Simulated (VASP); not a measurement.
# Hg (P6_3/mmc) in VASP: notebook

The runs below take Hg through single point, with BLYP.

Everything below comes from runs of VASP 6.6.1. Logs are shortened: lines on timing, memory, paths and dates and some standing lists are left out, and cuts for length are marked.

## 1. The cell of the first run

Symmetry: P6_3/mmc, No. 194, hexagonal system. Conventional cell: a = 6.012 Å, b = 6.012 Å, c = 9.239 Å, α = 90.00°, β = 90.00°, γ = 120.00°.

## 2. Single point, BLYP (144.58 Å³/atom)

INCAR reads:

```
  PREC = Accurate
  ENCUT = 520
  EDIFF = 1E-7
  ISMEAR = -1
  SIGMA = 0.1
  LREAL = F
  LASPH = T
  NELM = 60
  ALGO = Normal
  ISIF = 2
  LWAVE = F
  LCHARG = T
  GGA = B5
  ALDAX = 1.0
  AGGAX = 1.0
  AGGAC = 1.0
  ALDAC = 0.0
  LELF = T
  LVHAR = T
  NBANDS = 19
```

KPOINTS reads:

```
regular mesh
0
Gamma
  7 7 4
```

POSCAR reads:

```
Hg
1.0
    6.0115092506      0.0000000000      0.0000000000
   -3.0057546253      5.2061197261      0.0000000000
    0.0000000000      0.0000000000      9.2391071294
Hg
2
Direct
    0.3333333333      0.6666666667      0.2500000000
    0.6666666667      0.3333333333      0.7500000000
```

Potentials or basis: VASP PAW PBE potentials, release 64 (Hg).

Launch:

```
$ cat potpaw_PBE.64/Hg/POTCAR > POTCAR
$ mpirun -np 1 vasp_std > vasp.out
```

OUTCAR:

```text
PREC = Accurate
   ENCUT = 520
   EDIFF = 1E-7
   ISMEAR = -1
   LREAL = F
   LASPH = T
   NELM = 60
   ISIF = 2
   GGA = B5

 ion  position               nearest neighbor table
   1  0.333  0.667  0.250-
   2  0.667  0.333  0.750-

  LATTYP: Found a hexagonal cell.
 ALAT       =     6.0115092506
 C/A-ratio  =     1.5369030878

  Lattice vectors:

 A1 = (   6.0115092506,   0.0000000000,   0.0000000000)
 A2 = (  -3.0057546253,   5.2061197261,   0.0000000000)
 A3 = (   0.0000000000,   0.0000000000,   9.2391071294)

Analysis of symmetry for initial positions (statically):
=====================================================================
 Subroutine PRICEL returns:
 Original cell was already a primitive cell.

 Routine SETGRP: Setting up the symmetry group for a
 hexagonal supercell.

 Subroutine GETGRP returns: Found 24 space group operations
 (whereof 12 operations were pure point group operations)
 out of a pool of 24 trial point group operations.

The static configuration has the point symmetry D_3d.
 The point group associated with its full space group is D_6h.

Analysis of symmetry for dynamics (positions and initial velocities):
=====================================================================
 Subroutine PRICEL returns:
 Original cell was already a primitive cell.

 Routine SETGRP: Setting up the symmetry group for a
 hexagonal supercell.

 Subroutine GETGRP returns: Found 24 space group operations
 (whereof 12 operations were pure point group operations)
 out of a pool of 24 trial point group operations.

The dynamic configuration has the point symmetry D_3d.
 The point group associated with its full space group is D_6h.

 Subroutine INISYM returns: Found 24 space group operations
 (whereof 12 operations are pure point group operations),
 and found     1 'primitive' translations

----------------------------------------------------------------------------------------

                                     Primitive cell

  volume of cell :     289.1530

  direct lattice vectors                    reciprocal lattice vectors
     6.011509251  0.000000000  0.000000000     0.166347577  0.096040819  0.000000000
    -3.005754625  5.206119726  0.000000000     0.000000000  0.192081637  0.000000000
     0.000000000  0.000000000  9.239107129     0.000000000  0.000000000  0.108235567

  length of vectors
     6.011509251  6.011509251  9.239107129     0.192081637  0.192081637  0.108235567

  position of ions in fractional coordinates (direct lattice)
     0.333333333  0.666666667  0.250000000
     0.666666667  0.333333333  0.750000000

  ion indices of the primitive-cell ions
   primitive index   ion index
                 1           1
                 2           2

----------------------------------------------------------------------------------------

 KPOINTS: regular mesh

Automatic generation of k-mesh.
 Grid dimensions read from file:
 generate k-points for:    7    7    4

 Generating k-lattice:

  Cartesian coordinates                     Fractional coordinates (reciprocal lattice)
     0.023763940  0.013720117  0.000000000     0.142857143  0.000000000  0.000000000
     0.000000000  0.027440234  0.000000000     0.000000000  0.142857143  0.000000000
     0.000000000  0.000000000  0.027058892     0.000000000  0.000000000  0.250000000

  Length of vectors
     0.027440234  0.027440234  0.027058892

  Shift w.r.t. Gamma in fractional coordinates (k-lattice)
     0.000000000  0.000000000  0.000000000

 Subroutine IBZKPT returns following result:
 ===========================================

 Found     24 irreducible k-points:

 Following reciprocal coordinates:
            Coordinates               Weight
  0.000000  0.000000  0.000000      1.000000
  0.142857 -0.000000  0.000000      6.000000
  0.285714 -0.000000  0.000000      6.000000
  0.428571 -0.000000  0.000000      6.000000
  0.142857  0.142857  0.000000      6.000000
  0.285714  0.142857  0.000000     12.000000
[... 16 lines left out ...]
  0.428571  0.142857  0.500000      6.000000
  0.285714  0.285714  0.500000      6.000000
   k-points           NKPTS =     24   k-points in BZ     NKDIM =     24   number of bands    NBANDS=     19
   number of dos      NEDOS =    301   number of ions     NIONS =      2
   total plane-waves  NPLWV = 161280
   dimension x,y,z NGX =    48 NGY =   48 NGZ =   70
   dimension x,y,z NGXF=    96 NGYF=   96 NGZF=  140
   ions per type =               2
   NGX,Y,Z   is equivalent  to a cutoff of  13.27, 13.27, 12.60 a.u.
   NGXF,Y,Z  is equivalent  to a cutoff of  26.55, 26.55, 25.19 a.u.
 SYSTEM =  unknown system
   PREC   = accura    normal or accurate (medium, high low for compatibility)
   ISTART =      0    job   : 0-new  1-cont  2-samecut
   ICHARG =      2    charge: 1-file 2-atom 10-const
   ISPIN  =      1    spin polarized calculation?
   LNONCOLLINEAR =      F non collinear calculations
   LSORBIT =      F    spin-orbit coupling
   LASPH  =      T    aspherical Exc in radial PAW
   ENCUT  =  520.0 eV  38.22 Ry    6.18 a.u.  11.18 11.18 17.18*2*pi/ulx,y,z
   NELM   =     60;   NELMIN=  2; NELMDL= -5     # of ELM steps
   EDIFF  = 0.1E-06   stopping-criterion for ELM
   LREAL  =      F    real-space projection
   EDIFFG = 0.1E-05   stopping-criterion for IOM
   NSW    =      0    number of steps for IOM
   IBRION =     -1    ionic relax: 0-MD 1-quasi-New 2-CG
   NFREE  =      0    steps in history (QN), initial steepest desc. (CG)
   ISIF   =      2    stress and relaxation
   ISYM   =      2    0-nonsym 1-usesym 2-fastsym
   POTIM  = 0.5000    time-step for ionic-motion
   TEBEG  =    0.0;   TEEND  =   0.0 temperature during run
   PSTRESS=    0.0 pullay stress
   NELECT =      24.0000    total number of electrons
   NUPDOWN=      -1.0000    fix difference up-down
   EMIN   =  10.00;   EMAX   =-10.00  energy-range for DOS
   EFERMI =   0.00;   METHOD = LEGACY
   ISMEAR =    -1;   SIGMA  =   0.10  broadening in eV -4-tet -1-fermi 0-gaus
   EFERMI_NEDOS =   21; number of points for ismear=-14 and -15
   IALGO  =     38    algorithm
   IMIX   =      4    mixing-type and parameters
     AMIX     =   0.40;   BMIX     =  1.00
     AMIX_MAG =   1.60;   BMIX_MAG =  1.00
  volume/ion in A,a.u.               =     144.58       975.65
  Fermi-wavevector in a.u.,A,eV,Ry     =   0.714117  1.349485  6.938468  0.509963
  Thomas-Fermi vector in A             =   1.801933
   LORBIT       =      0    0 simple, 1 ext, 2 COOP (PROOUT), +10 PAW based schemes
   GGA     = B5    functional components
   LHFCALC =     F    Hartree Fock is set to
   AEXX    =    0.0000 exact exchange contribution
   IVDW    =     0    specifies the selected vdW correction
   LEPSILON=     F    determine dielectric tensor
   LRPA    =     F    only Hartree local field effects (RPA)
 non-spin polarized calculation
  energy-cutoff  :      520.00
  volume of cell :      289.15
 maximum number of plane-waves:      7810
 NGX is ok and might be reduce to    48

 number of electron      24.0000004 magnetization

 Free energy of the ion-electron system (eV)
  ---------------------------------------------------
  ext. energy  EPLUGINS =         0.00000000
  ---------------------------------------------------
  free energy    TOTEN  =        -0.03362852 eV

  energy without entropy =       -0.03362852  energy(sigma->0) =       -0.03362852

 E-fermi :  -3.1252     XC(G=0):  -3.5052

 val. band max:       -5.5267341909   @ k =   0.2857   0.1429   0.0000
 cond. band min:      -0.7880338773   @ k =   0.0000   0.0000   0.0000
 fundamental gap:      4.7387003136
 Fermi energy:        -3.1251759636

 k-point     1 :       0.0000    0.0000    0.0000
  band No.  band energies     occupation
      1      -8.5774      2.00000
      2      -8.5772      2.00000
      3      -8.5772      2.00000
      4      -8.5772      2.00000
      5      -8.5771      2.00000
      6      -8.5771      2.00000
[... 11 lines left out ...]
     18       1.5433      0.00000
     19       1.9267      0.00000

 k-point     2 :       0.1429   -0.0000    0.0000
  band No.  band energies     occupation
      1      -8.5788      2.00000
      2      -8.5776      2.00000
      3      -8.5775      2.00000
      4      -8.5772      2.00000
      5      -8.5759      2.00000
      6      -8.5759      2.00000
[... 11 lines left out ...]
     18       1.4524      0.00000
     19       2.6384      0.00000

 k-point     3 :       0.2857   -0.0000    0.0000
  band No.  band energies     occupation
      1      -8.5807      2.00000
      2      -8.5787      2.00000
      3      -8.5784      2.00000
      4      -8.5766      2.00000
      5      -8.5748      2.00000
      6      -8.5729      2.00000
[... 11 lines left out ...]
     18       1.2260      0.00000
     19       3.2018      0.00000

 k-point     4 :       0.4286   -0.0000    0.0000
  band No.  band energies     occupation
      1      -8.5820      2.00000
      2      -8.5796      2.00000
      3      -8.5791      2.00000
      4      -8.5764      2.00000
      5      -8.5736      2.00000
      6      -8.5723      2.00000
[... 11 lines left out ...]
     18       1.1421      0.00000
     19       2.9840      0.00000

 k-point     5 :       0.1429    0.1429    0.0000
  band No.  band energies     occupation
      1      -8.5788      2.00000
      2      -8.5786      2.00000
      3      -8.5783      2.00000
      4      -8.5777      2.00000
      5      -8.5746      2.00000
      6      -8.5743      2.00000
[... 11 lines left out ...]
     18       1.2670      0.00000
     19       3.2814      0.00000
[... 334 lines left out ...]
      2      -8.5793      2.00000
      3      -8.5765      2.00000
      4      -8.5765      2.00000
      5      -8.5756      2.00000
      6      -8.5756      2.00000
[... 11 lines left out ...]
     18       0.9305      0.00000
     19       3.5330      0.00000

 k-point    22 :       0.2857    0.1429    0.5000
  band No.  band energies     occupation
      1      -8.5797      2.00000
      2      -8.5797      2.00000
      3      -8.5764      2.00000
      4      -8.5764      2.00000
      5      -8.5746      2.00000
      6      -8.5746      2.00000
[... 11 lines left out ...]
     18       0.9707      0.00000
     19       3.3615      0.00000

 k-point    23 :       0.4286    0.1429    0.5000
  band No.  band energies     occupation
      1      -8.5799      2.00000
      2      -8.5799      2.00000
      3      -8.5766      2.00000
      4      -8.5766      2.00000
      5      -8.5745      2.00000
      6      -8.5745      2.00000
[... 11 lines left out ...]
     18       1.0293      0.00000
     19       3.2509      0.00000

 k-point    24 :       0.2857    0.2857    0.5000
  band No.  band energies     occupation
      1      -8.5794      2.00000
      2      -8.5794      2.00000
      3      -8.5749      2.00000
      4      -8.5749      2.00000
      5      -8.5744      2.00000
      6      -8.5744      2.00000
[... 11 lines left out ...]
     18       1.1017      0.00000
     19       3.5570      0.00000

------------------------ aborting loop because EDIFF is reached ----------------------------------------

  FORCE on cell =-STRESS in cart. coord.  units (eV):
  Direction    XX          YY          ZZ          XY          YZ          ZX
  --------------------------------------------------------------------------------------
  -------------------------------------------------------------------------------------
  Total        0.0431523      0.0431523      0.0464936      0.0000000      0.0000000      0.0000000
  in kB        0.2391041      0.2391041      0.2576181      0.0000000      0.0000000      0.0000000
  external PRESSURE =       0.2452754 kB  Pullay stress =       0.0000000 kB

 VOLUME and BASIS-vectors are now :
 -----------------------------------------------------------------------------
  energy-cutoff  :      520.00
  volume of cell :      289.15
      direct lattice vectors                 reciprocal lattice vectors
     6.011509251  0.000000000  0.000000000     0.166347577  0.096040819  0.000000000
    -3.005754625  5.206119726  0.000000000     0.000000000  0.192081637  0.000000000
     0.000000000  0.000000000  9.239107129     0.000000000  0.000000000  0.108235567

 POSITION                                       TOTAL-FORCE (eV/Angst)
 -----------------------------------------------------------------------------------
     -0.00000      3.47075      2.30978         0.000000     -0.000000      0.000000
      3.00575      1.73537      6.92933        -0.000000      0.000000     -0.000000
 -----------------------------------------------------------------------------------
    total drift:                               -0.000000      0.000000     -0.000000

  FREE ENERGIE OF THE ION-ELECTRON SYSTEM (eV)
  ---------------------------------------------------
  free  energy   TOTEN  =        -0.0336285196 eV

  energy  without entropy=       -0.0336285194  energy(sigma->0) =       -0.03362852
```

Wall time 3.8 min (1 thread of Intel Xeon Platinum 8488C (Sapphire Rapids), shared host); peak memory 0.44 GiB.

Results:

| Quantity | Value |
| --- | --- |
| Free energy | -0.0336 eV |
| Pressure | 0.0 GPa |
| Band gap on the k mesh | 4.74 eV (least direct gap 4.79 eV) |

Levels at points of the mesh, in eV from the valence-band top:
| k point | band 10 | band 11 | band 12 | band 13 | band 14 | band 15 |
| --- | --- | --- | --- | --- | --- | --- |
| (0.00, 0.00, 0.00) | -3.04 | -0.37 | -0.05 | 4.74 | 6.52 | 6.52 |
| (0.00, 0.00, 0.50) | -3.04 | -0.22 | -0.22 | 5.51 | 5.51 | 6.68 |

Caveat: the nearest neighbours stand farther apart than a usual bond; the PAW data sets were made with another functional, which shifts forces and pressure a little; spin-orbit coupling is left out, which moves the levels of the heavy elements. A k mesh can miss the band edges.

## 3. Single point, BLYP (150.60 Å³/atom)

This run uses another cell than the first one, of 150.60 Å³/atom.

INCAR, as its differences from that of step 2:

```diff
@@ -11,3 +11,3 @@
   LWAVE = F
-  LCHARG = T
+  LCHARG = F
   GGA = B5
@@ -17,4 +17,2 @@
   ALDAC = 0.0
-  LELF = T
-  LVHAR = T
   NBANDS = 19
```

KPOINTS reads:

```
Automatic mesh
0
Gamma
  7 7 4
```

POSCAR reads:

```
Hg
1.0
    6.0938689268      0.0000000000      0.0000000000
   -3.0469344634      5.2774452979      0.0000000000
    0.0000000000      0.0000000000      9.3656859700
Hg
2
Direct
    0.3333333333      0.6666666667      0.2500000000
    0.6666666667      0.3333333333      0.7500000000
```

Potentials or basis: VASP PAW PBE potentials, release 64 (Hg).

Launch:

```
$ cat potpaw_PBE.64/Hg/POTCAR > POTCAR
$ mpirun -np 1 vasp_std > vasp.out
```

Wall time 2.3 min (1 thread of Intel Xeon Platinum 8488C (Sapphire Rapids), shared host); peak memory 0.45 GiB.

It converged, with:

- Free energy: -0.0367 eV
- Pressure: 0.0 GPa
- Band gap on the k mesh: 4.78 eV (least direct gap 4.82 eV)

Levels at points of the mesh, in eV from the valence-band top:
| k point | band 8 | band 9 | band 10 | band 11 | band 12 | band 13 | band 14 | band 15 | band 16 | band 17 |
| --- | --- | --- | --- | --- | --- | --- | --- | --- | --- | --- |
| (0.00, 0.00, 0.00) | -3.04 | -3.03 | -3.03 | -0.33 | -0.04 | 4.78 | 6.47 | 6.47 | 6.79 | 6.79 |
| (0.00, 0.00, 0.50) | -3.03 | -3.03 | -3.03 | -0.20 | -0.20 | 5.51 | 5.51 | 6.63 | 6.63 | 6.63 |

Caveat: the nearest neighbours stand farther apart than a usual bond; the PAW data sets were made with another functional, which shifts forces and pressure a little; spin-orbit coupling is left out, which moves the levels of the heavy elements. A k mesh can miss the band edges.
